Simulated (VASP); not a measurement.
**In2GaAs3: relaxation of cell and atoms with PBEsol**

Crystal: In2GaAs3.

```
CELL_PARAMETERS angstrom
-2.14018 2.14018 9.06006
2.14018 -2.14018 9.06006
2.14018 2.14018 -9.06006
ATOMIC_POSITIONS crystal
In 0.33676 0.33676 0.00000
In 0.66324 0.66324 0.00000
Ga 0.00000 0.00000 0.00000
As 0.25000 0.75000 0.50000
As 0.57547 0.07548 0.50000
As 0.92453 0.42452 0.50000
```

| Property | Result |
| --- | --- |
| Program | VASP 6.6.1 |
| Task | relaxation of cell and atoms |
| Functional | PBEsol |
| Potentials or basis | VASP PAW PBE potentials, release 64 (In_d, Ga_d, As) |
| Cutoff | 570 eV |
| k mesh | 2 × 2 × 2 |
| Occupations | gaussian, width 0.1 eV |
| Spin | no spin polarisation |
| Dipole correction | no |
| Second try | timeout |
| Further INCAR settings | ALGO = Normal; EDIFF = 1e-07; IBRION = 2; EDIFFG = -0.01; NSW = 80; ISIF = 3 |

| Quantity | Value |
| --- | --- |
| Relaxed volume | 22.09 Å³/atom |
| Relaxed cell | a = 6.197 Å, b = 6.197 Å, c = 6.197 Å, α = 131.02°, β = 131.02°, γ = 71.79° |
| Space group after relaxing (to 0.1 Å) | I-4m2 (No. 119) |
| Pressure after relaxing | 0.0 GPa |
| Largest force after relaxing | 0.010 eV/Å |
| Band gap on the k mesh | zero (bands 27 and 28 overlap by 3.21 eV) |

Forces on the atoms (eV/Å):
```
In   0.000  0.000 -0.010
In   0.000  0.000  0.010
Ga   0.000  0.000  0.000
As   0.000  0.000  0.000
As   0.000  0.000  0.002
As   0.000  0.000 -0.002
```

Final structure:
```
In Ga As
1.0
    -2.56913    2.56913    5.02050
     2.56913   -2.56913    5.02050
     2.56913    2.56913   -5.02050
In Ga As
2 1 3
Direct
  0.33441 0.33441 0.00000
  0.66559 0.66559 0.00000
  0.00000 0.00000 0.00000
  0.25000 0.75000 0.50000
  0.54370 0.04370 0.50000
  0.95630 0.45630 0.50000
```

Levels at points of the mesh, in eV from the Fermi level:
```csv
k point,band 25,band 26,band 27,band 28,band 29,band 30
"(0.00, 0.00, 0.00)",-3.02,-2.29,-1.46,-1.46,-1.29,2.91
"(0.50, 0.00, 0.00)",-1.75,-1.42,-0.79,0.53,1.68,1.93
"(0.50, 0.50, 0.00)",-1.04,0.00,1.75,1.87,2.62,3.46
"(0.50, 0.50, 0.50)",-1.76,-0.96,-0.78,-0.78,0.89,1.76
```

Wall time 14 min on 8 MPI ranks on Intel(R) Xeon(R) Platinum 8259CL CPU @ 2.50GHz (Skylake/Cascade Lake), with other jobs on the host, peak memory 0.44 GiB a rank.

Caveat: the k points lie up to 0.69 Å⁻¹ apart in the final cell, too coarse for converged energies and pressures of a metal; the volume moved by over 15 % at a fixed basis, so the end points are rough; the PAW data sets were made with another functional, which shifts forces and pressure a little; spin-orbit coupling is left out, which moves the levels of the heavy elements.
